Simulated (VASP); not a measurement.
Crystal: Co.

```
CELL_PARAMETERS angstrom
2.47056 0.00000 0.00000
-1.23528 2.13957 0.00000
0.00000 0.00000 8.08823
ATOMIC_POSITIONS crystal
Co 0.66667 0.33333 0.75000
Co 0.00000 0.00000 0.50000
Co 0.33333 0.66667 0.25000
Co 0.00000 0.00000 0.00000
```

* Program: VASP 6.6.1
* Task: relaxation of cell and atoms
* Functional: revPBE
* Dispersion: D3(BJ)
* Potentials or basis: VASP PAW PBE potentials, release 64 (Co)
* Cutoff: 600 eV
* k mesh: 12 × 12 × 4
* Occupations: fermi-dirac, width 0.05 eV
* Spin: collinear spin, ferromagnetic start
* Starting moments: [2.0, 2.0, 2.0, 2.0] μB

At the start: pressure -4.6 GPa; volume 10.69 Å³/atom.

Task: How do energy, volume and symmetry change on relaxing?

Result: Over 5 steps the energy falls by 4.4 meV/atom and the volume is 10.47 Å³/atom (-2.1 %); space group P6_3/mmc (No. 194, to 0.1 Å) before and after; moment 6.53 μB per cell.

The path:
| step | energy change (eV) | largest force (eV/Å) | pressure (GPa) | volume (Å³) |
| --- | --- | --- | --- | --- |
| 1 | 0.0000 | 0.0000 | -4.59 | 42.75 |
| 2 | -0.0012 | 0.0000 | 5.50 | 40.89 |
| 3 | -0.0164 | 0.0000 | 0.41 | 41.79 |
| 4 | -0.0164 | 0.0000 | 0.25 | 41.81 |
| 5 | -0.0174 | 0.0000 | -0.05 | 41.87 |

Final structure:
```
CELL_PARAMETERS angstrom
2.46330 0.00000 0.00000
-1.23165 2.13328 0.00000
0.00000 0.00000 7.96788
ATOMIC_POSITIONS crystal
Co 0.66667 0.33333 0.75000
Co 0.00000 0.00000 0.50000
Co 0.33333 0.66667 0.25000
Co 0.00000 0.00000 0.00000
```

Caveat: the PAW data sets were made with another functional, which shifts forces and pressure a little.

The revPBE+D3(BJ) cell relaxation behind this (4 atoms in its input) needed 21 min of wall time on one MPI rank of Intel Xeon 8259CL. The command was `mpirun -np 1 vasp_std > vasp.out`. The host was shared with other jobs, which can slow a run.
